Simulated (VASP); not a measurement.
# Si (Fd-3m) in VASP: a series of runs

Si is run at these levels: LDA; tasks: relaxation of cell and atoms, single point.

Everything below comes from runs of VASP 6.6.1. Logs are shortened: lines on timing, memory, paths and dates and some standing lists are left out, and cuts for length are marked.

### Step 1. The cell of the first run

It takes space group Fd-3m (No. 227, cubic). Conventional cell: a = 5.402 Å, b = 5.402 Å, c = 5.402 Å, α = 90.00°, β = 90.00°, γ = 90.00°. Within 3.1 Å of Si (site symmetry -43m) lie 4 Si at 2.34 Å.

### Step 2. Relaxation of cell and atoms, LDA

Input file INCAR:

```
PREC = Accurate
ENCUT = 500
EDIFF = 1E-7
ISMEAR = 0
SIGMA = 0.02
LREAL = False
LASPH = True
NELM = 120
ALGO = Normal
ISIF = 3
LWAVE = False
LCHARG = False
GGA = CA
IBRION = 2
NSW = 100
EDIFFG = -0.002
GGA_COMPAT = False
NELMIN = 4
```

Input file KPOINTS:

```
regular mesh
0
Gamma
  12 12 12
```

Input file POSCAR:

```
Si
1.0
    0.0000000000      2.7009713487      2.7009713487
    2.7009713487      0.0000000000      2.7009713487
    2.7009713487      2.7009713487      0.0000000000
Si
2
Direct
    0.0000000000      0.0000000000      0.0000000000
    0.2500000000      0.2500000000      0.2500000000
```

Potentials or basis: VASP PAW LDA potentials, release 64 (Si).

On the command line:

```sh
> cat potpaw_LDA.64/Si/POTCAR > POTCAR
> mpirun -np 1 vasp_std > vasp.out
```

OUTCAR:

```text
PREC = Accurate
   ENCUT = 500
   EDIFF = 1E-7
   ISMEAR = 0
   LREAL = False
   LASPH = True
   NELM = 120
   ISIF = 3
   GGA = CA
   IBRION = 2
   NSW = 100
   EDIFFG = -0.002
   NELMIN = 4

 ion  position               nearest neighbor table
   1  0.000  0.000  0.000-   2 2.34   2 2.34   2 2.34   2 2.34
   2  0.250  0.250  0.250-   1 2.34   1 2.34   1 2.34   1 2.34

  LATTYP: Found a face centered cubic cell.
 ALAT       =     5.4019426974

  Lattice vectors:

 A1 = (   0.0000000000,   2.7009713487,   2.7009713487)
 A2 = (   2.7009713487,   0.0000000000,   2.7009713487)
 A3 = (   2.7009713487,   2.7009713487,   0.0000000000)

Analysis of symmetry for initial positions (statically):
=====================================================================
 Subroutine PRICEL returns:
 Original cell was already a primitive cell.

 Routine SETGRP: Setting up the symmetry group for a
 face centered cubic supercell.

 Subroutine GETGRP returns: Found 48 space group operations
 (whereof 24 operations were pure point group operations)
 out of a pool of 48 trial point group operations.

The static configuration has the point symmetry T_d .
 The point group associated with its full space group is O_h .

Analysis of symmetry for dynamics (positions and initial velocities):
=====================================================================
 Subroutine PRICEL returns:
 Original cell was already a primitive cell.

 Routine SETGRP: Setting up the symmetry group for a
 face centered cubic supercell.

 Subroutine GETGRP returns: Found 48 space group operations
 (whereof 24 operations were pure point group operations)
 out of a pool of 48 trial point group operations.

The dynamic configuration has the point symmetry T_d .
 The point group associated with its full space group is O_h .

 Subroutine INISYM returns: Found 48 space group operations
 (whereof 24 operations are pure point group operations),
 and found     1 'primitive' translations

----------------------------------------------------------------------------------------

                                     Primitive cell

  volume of cell :      39.4085

  direct lattice vectors                    reciprocal lattice vectors
     0.000000000  2.700971349  2.700971349    -0.185118587  0.185118587  0.185118587
     2.700971349  0.000000000  2.700971349     0.185118587 -0.185118587  0.185118587
     2.700971349  2.700971349  0.000000000     0.185118587  0.185118587 -0.185118587

  length of vectors
     3.819750313  3.819750313  3.819750313     0.320634798  0.320634798  0.320634798

  position of ions in fractional coordinates (direct lattice)
     0.000000000  0.000000000  0.000000000
     0.250000000  0.250000000  0.250000000

  ion indices of the primitive-cell ions
   primitive index   ion index
                 1           1
                 2           2

----------------------------------------------------------------------------------------

 KPOINTS: regular mesh

Automatic generation of k-mesh.
 Grid dimensions read from file:
 generate k-points for:   12   12   12

 Generating k-lattice:

  Cartesian coordinates                     Fractional coordinates (reciprocal lattice)
    -0.015426549  0.015426549  0.015426549     0.083333333  0.000000000  0.000000000
     0.015426549 -0.015426549  0.015426549     0.000000000  0.083333333  0.000000000
     0.015426549  0.015426549 -0.015426549     0.000000000  0.000000000  0.083333333

  Length of vectors
     0.026719567  0.026719567  0.026719567

  Shift w.r.t. Gamma in fractional coordinates (k-lattice)
     0.000000000  0.000000000  0.000000000

 Subroutine IBZKPT returns following result:
 ===========================================

 Found     72 irreducible k-points:

 Following reciprocal coordinates:
            Coordinates               Weight
  0.000000  0.000000  0.000000      1.000000
  0.083333  0.000000  0.000000      8.000000
  0.166667  0.000000  0.000000      8.000000
  0.250000  0.000000  0.000000      8.000000
  0.333333  0.000000  0.000000      8.000000
  0.416667  0.000000  0.000000      8.000000
[... 16 lines left out ...]
  0.500000  0.166667  0.000000     24.000000
 -0.416667  0.166667  0.000000     24.000000
 [... further k-points ...]
   k-points           NKPTS =     72   k-points in BZ     NKDIM =     72   number of bands    NBANDS=      8
   number of dos      NEDOS =    301   number of ions     NIONS =      2
   total plane-waves  NPLWV =  21952
   dimension x,y,z NGX =    28 NGY =   28 NGZ =   28
   dimension x,y,z NGXF=    56 NGYF=   56 NGZF=   56
   ions per type =               2
   NGX,Y,Z   is equivalent  to a cutoff of  12.19, 12.19, 12.19 a.u.
   NGXF,Y,Z  is equivalent  to a cutoff of  24.37, 24.37, 24.37 a.u.
 SYSTEM =  unknown system
   PREC   = accura    normal or accurate (medium, high low for compatibility)
   ISTART =      0    job   : 0-new  1-cont  2-samecut
   ICHARG =      2    charge: 1-file 2-atom 10-const
   ISPIN  =      1    spin polarized calculation?
   LNONCOLLINEAR =      F non collinear calculations
   LSORBIT =      F    spin-orbit coupling
   LASPH  =      T    aspherical Exc in radial PAW
   ENCUT  =  500.0 eV  36.75 Ry    6.06 a.u.   6.96  6.96  6.96*2*pi/ulx,y,z
   NELM   =    120;   NELMIN=  4; NELMDL= -5     # of ELM steps
   EDIFF  = 0.1E-06   stopping-criterion for ELM
   LREAL  =      F    real-space projection
   EDIFFG = -.2E-02   stopping-criterion for IOM
   NSW    =    100    number of steps for IOM
   IBRION =      2    ionic relax: 0-MD 1-quasi-New 2-CG
   NFREE  =      1    steps in history (QN), initial steepest desc. (CG)
   ISIF   =      3    stress and relaxation
   ISYM   =      2    0-nonsym 1-usesym 2-fastsym
   POTIM  = 0.5000    time-step for ionic-motion
   TEBEG  =    0.0;   TEEND  =   0.0 temperature during run
   PSTRESS=    0.0 pullay stress
   NELECT =       8.0000    total number of electrons
   NUPDOWN=      -1.0000    fix difference up-down
   EMIN   =  10.00;   EMAX   =-10.00  energy-range for DOS
   EFERMI =   0.00;   METHOD = LEGACY
   ISMEAR =     0;   SIGMA  =   0.02  broadening in eV -4-tet -1-fermi 0-gaus
   EFERMI_NEDOS =   21; number of points for ismear=-14 and -15
   IALGO  =     38    algorithm
   IMIX   =      4    mixing-type and parameters
     AMIX     =   0.40;   BMIX     =  1.00
     AMIX_MAG =   1.60;   BMIX_MAG =  1.00
  volume/ion in A,a.u.               =      19.70       132.97
  Fermi-wavevector in a.u.,A,eV,Ry     =   0.962147  1.818195 12.595284  0.925727
  Thomas-Fermi vector in A             =   2.091581
   LORBIT       =      0    0 simple, 1 ext, 2 COOP (PROOUT), +10 PAW based schemes
   GGA     = CA    functional components
   LHFCALC =     F    Hartree Fock is set to
   AEXX    =    0.0000 exact exchange contribution
   IVDW    =     0    specifies the selected vdW correction
   LEPSILON=     F    determine dielectric tensor
   LRPA    =     F    only Hartree local field effects (RPA)
 conjugate gradient relaxation of ions
 non-spin polarized calculation
 Gauss-broadening in eV      SIGMA  =   0.02
  energy-cutoff  :      500.00
  volume of cell :       39.41
 maximum number of plane-waves:      1018
   NGX = 13   NGY = 13   NGZ = 13

--------------------------------------- Ionic step        1  -------------------------------------------

 number of electron       8.0000001 magnetization

 Free energy of the ion-electron system (eV)
  ---------------------------------------------------
  ext. energy  EPLUGINS =         0.00000000
  ---------------------------------------------------
  free energy    TOTEN  =       -11.91970220 eV

  energy without entropy =      -11.91970220  energy(sigma->0) =      -11.91970220

------------------------ aborting loop because EDIFF is reached ----------------------------------------

  FORCE on cell =-STRESS in cart. coord.  units (eV):
  Direction    XX          YY          ZZ          XY          YZ          ZX
  --------------------------------------------------------------------------------------
  -------------------------------------------------------------------------------------
  Total        0.0115447      0.0115447      0.0115447      0.0000000      0.0000000      0.0000000
  in kB        0.4693590      0.4693590      0.4693590      0.0000000      0.0000000      0.0000000
  external PRESSURE =       0.4693590 kB  Pullay stress =       0.0000000 kB
[... 57 lines left out ...]
  energy  without entropy=      -11.9197033212  energy(sigma->0) =      -11.91970332

--------------------------------------- Ionic step        3  -------------------------------------------

 number of electron       8.0000001 magnetization

 Free energy of the ion-electron system (eV)
  ---------------------------------------------------
  ext. energy  EPLUGINS =         0.00000000
  ---------------------------------------------------
  free energy    TOTEN  =       -11.91970488 eV

  energy without entropy =      -11.91970488  energy(sigma->0) =      -11.91970488

 E-fermi :   6.0138     XC(G=0):  -9.6639

 val. band max:        5.9282767225   @ k =   0.0000   0.0000   0.0000
 cond. band min:       6.3711303934   @ k =   0.4167   0.4167   0.0000
 fundamental gap:      0.4428536708
 Fermi energy:         6.0138419591

 k-point     1 :       0.0000    0.0000    0.0000
  band No.  band energies     occupation
      1      -6.1350      2.00000
      2       5.9283      2.00000
      3       5.9283      2.00000
      4       5.9283      2.00000
      5       8.4590      0.00000
      6       8.4590      0.00000
      7       8.4590      0.00000
      8       9.3151      0.00000
[... 243 lines left out ...]
 k-point    24 :      -0.4167    0.1667    0.0000
  band No.  band energies     occupation
      1      -3.4818      2.00000
      2      -0.9145      2.00000
      3       2.8840      2.00000
      4       4.3162      2.00000
      5       8.0365      0.00000
      6       9.9460      0.00000
      7      10.2852      0.00000
      8      13.8599      0.00000

 [... further k-points ...]

------------------------ aborting loop because EDIFF is reached ----------------------------------------

  FORCE on cell =-STRESS in cart. coord.  units (eV):
  Direction    XX          YY          ZZ          XY          YZ          ZX
  --------------------------------------------------------------------------------------
  -------------------------------------------------------------------------------------
  Total       -0.0002063     -0.0002063     -0.0002063      0.0000000      0.0000000      0.0000000
  in kB       -0.0083847     -0.0083847     -0.0083847      0.0000000      0.0000000      0.0000000
  external PRESSURE =      -0.0083847 kB  Pullay stress =       0.0000000 kB
[... 17 lines left out ...]
  FREE ENERGIE OF THE ION-ELECTRON SYSTEM (eV)
  ---------------------------------------------------
  free  energy   TOTEN  =       -11.9197048782 eV

  energy  without entropy=      -11.9197048782  energy(sigma->0) =      -11.91970488

 reached required accuracy - stopping structural energy minimisation
```

Wall time 34 s (1 thread of Intel Xeon (Emerald Rapids), shared host); peak memory 0.14 GiB.

What came out:

```
Free energy                           : -11.9197 eV
Relaxed volume                        : 19.71 Å³/atom
Relaxed cell                          : a = 3.820 Å, b = 3.820 Å, c = 3.820 Å, α = 60.00°, β = 60.00°, γ = 60.00°
Space group after relaxing (to 0.1 Å) : Fd-3m (No. 227)
Energy gained by relaxing             : 0.0 meV/atom
Ionic steps                           : 3
Pressure after relaxing               : 0.0 GPa
Band gap on the k mesh                : 0.44 eV (least direct gap 2.53 eV)
```

Final structure:
```xyz
2
Lattice="0.0000 2.7014 2.7014 2.7014 0.0000 2.7014 2.7014 2.7014 0.0000" Properties=species:S:1:pos:R:3 pbc="T T T"
Si    0.0000    0.0000    0.0000
Si    1.3507    1.3507    1.3507
```

Levels at points of the mesh, in eV from the valence-band top:
```csv
k point,band 2,band 3,band 4,band 5,band 6,band 7
"(0.00, 0.00, 0.00)",0.00,0.00,0.00,2.53,2.53,2.53
"(0.50, 0.00, 0.00)",-7.06,-1.21,-1.21,1.48,3.29,3.29
"(0.50, 0.50, 0.00)",-7.86,-2.89,-2.89,0.58,0.58,10.11
```

### Step 3. Relaxation of cell and atoms, LDA

This run uses another cell than the first one, of 20.16 Å³/atom.

Input file INCAR:

```
SYSTEM = Si
ALGO     = Normal         ! electronic algorithm
EDIFF    = 1E-7           ! SCF threshold, eV
EDIFFG   = -0.002         ! ionic threshold
ENCUT    = 500            ! plane-wave cutoff, eV
GGA_COMPAT= .FALSE.      
IBRION   = 2              ! ionic algorithm
ISIF     = 3              ! what is computed and relaxed
ISMEAR   = 0              ! smearing method
LASPH    = .TRUE.         ! aspherical terms in the spheres
LCHARG   = .FALSE.        ! write CHGCAR
LREAL    = .FALSE.        ! projectors in reciprocal space
LWAVE    = .FALSE.        ! write WAVECAR
NELM     = 120            ! most SCF steps
NELMIN   = 4            
NSW      = 100            ! ionic steps
PREC     = Accurate       ! precision mode
SIGMA    = 0.02           ! smearing width, eV
```

Input file KPOINTS:

```
k-points
0
G
  8 8 8
  0 0 0
```

Input file POSCAR:

```
Si
1.0
    0.0000000000      2.7218511900      2.7218511900
    2.7218511900      0.0000000000      2.7218511900
    2.7218511900      2.7218511900      0.0000000000
Si
2
Direct
    0.0000000000      0.0000000000      0.0000000000
    0.2500000000      0.2500000000      0.2500000000
```

Potentials or basis: VASP PAW LDA potentials, release 64 (Si).

On the command line:

```sh
> cat potpaw_LDA.64/Si/POTCAR > POTCAR
> mpirun -np 1 vasp_std > vasp.out
```

Wall time 22 s (1 thread of Intel Xeon (Emerald Rapids), shared host); peak memory 0.13 GiB.

It converged, with:

```yaml
Free_energy: -11.9156 eV
Relaxed_volume: 19.72 Å³/atom
Relaxed_cell: a = 3.820 Å, b = 3.820 Å, c = 3.820 Å, α = 60.00°, β = 60.00°, γ = 60.00°
Space_group_after_relaxing_to_0.1_Å: Fd-3m (No. 227)
Energy_gained_by_relaxing: 3.0 meV/atom
Ionic_steps: 3
Pressure_after_relaxing: 0.0 GPa
Band_gap_on_the_k_mesh: 0.49 eV (least direct gap 2.53 eV)
```

Step by step:
```tsv
step	energy change (eV)	largest force (eV/Å)	pressure (GPa)	volume (Å³)
1	0.0000	0.0000	-2.08	40.33
2	-0.0030	0.0000	1.56	38.82
3	-0.0060	0.0000	0.00	39.43
```

Final structure:
```cif
data_structure
_symmetry_space_group_name_H-M 'P 1'
_symmetry_Int_Tables_number 1
_cell_length_a 3.8205
_cell_length_b 3.8205
_cell_length_c 3.8205
_cell_angle_alpha 60.000
_cell_angle_beta 60.000
_cell_angle_gamma 60.000
_cell_volume 39.43
loop_
_atom_site_label
_atom_site_type_symbol
_atom_site_fract_x
_atom_site_fract_y
_atom_site_fract_z
_atom_site_occupancy
Si1 Si 0.00000 0.00000 0.00000 1
Si2 Si 0.25000 0.25000 0.25000 1
```

Levels at points of the mesh, in eV from the valence-band top:
```tsv
k point	band 1	band 2	band 3	band 4	band 5	band 6	band 7	band 8
(0.00, 0.00, 0.00)	-12.06	0.00	0.00	0.00	2.53	2.53	2.53	3.39
(0.50, 0.00, 0.00)	-9.69	-7.06	-1.21	-1.21	1.48	3.28	3.28	7.54
(0.50, 0.50, 0.00)	-7.86	-7.86	-2.89	-2.89	0.57	0.57	10.11	10.11
```

A k mesh can miss the band edges.

### Step 4. Single point, LDA

This run uses another cell than the first one, of 20.16 Å³/atom.

Input file INCAR:

```
SYSTEM = Si
PREC = Accurate
ENCUT = 500
EDIFF = 1E-6
ISMEAR = 0
SIGMA = 0.1
LREAL = .FALSE.
LASPH = .TRUE.
NELM = 120
ALGO = Normal
ISIF = 2
LWAVE = .FALSE.
LCHARG = .FALSE.
GGA = CA
NBANDS = 11
GGA_COMPAT = .FALSE.
```

Input file KPOINTS:

```
Automatic mesh
0
G
  6 6 6
  0 0 0
```

POSCAR is that of step 3.

On the command line:

```sh
> cat potpaw_LDA.64/Si/POTCAR > POTCAR
> mpirun -np 1 vasp_std > vasp.out
```

Run time: 6.7 s. Hardware: 1 thread of Intel Xeon 8481C, shared host; peak memory 0.13 GiB.

It converged, with:

```
Free energy            : -11.8882 eV
Pressure               : -2.0 GPa
Band gap on the k mesh : 0.61 eV (least direct gap 2.52 eV)
```

Levels at points of the mesh, in eV from the valence-band top:
```csv
k point,band 1,band 2,band 3,band 4,band 5,band 6,band 7,band 8
"(0.00, 0.00, 0.00)",-11.91,0.00,0.00,0.00,2.52,2.52,2.52,3.13
"(0.50, 0.00, 0.00)",-9.59,-6.96,-1.19,-1.19,1.40,3.29,3.29,7.50
"(0.50, 0.50, 0.00)",-7.79,-7.79,-2.84,-2.84,0.61,0.61,9.91,9.91
```

A k mesh can miss the band edges.

### Step 5. The runs side by side

| task | cell | k mesh | smearing | gap on the mesh (eV) | pressure (GPa) | relaxed volume (Å³/atom) |
| --- | --- | --- | --- | --- | --- | --- |
| relaxation of cell and atoms | relaxed from a = 3.820 Å, angles 60.0°, 2 atoms | 12 × 12 × 12 | gaussian 0.02 eV | 0.44 | 0.0 | 19.71 |
| relaxation of cell and atoms | relaxed from a = 3.849 Å, angles 60.0°, 2 atoms | 8 × 8 × 8 | gaussian 0.02 eV | 0.49 | 0.0 | 19.72 |
| single point | a = 3.849 Å, angles 60.0°, 2 atoms | 6 × 6 × 6 | gaussian 0.1 eV | 0.61 | -2.0 | - |

Alike in all rows: level LDA; potentials or basis VASP PAW LDA potentials, release 64 (Si); no spin polarisation; cutoff (eV) 500.

Absolute energies hang on the potentials; compare differences alone.
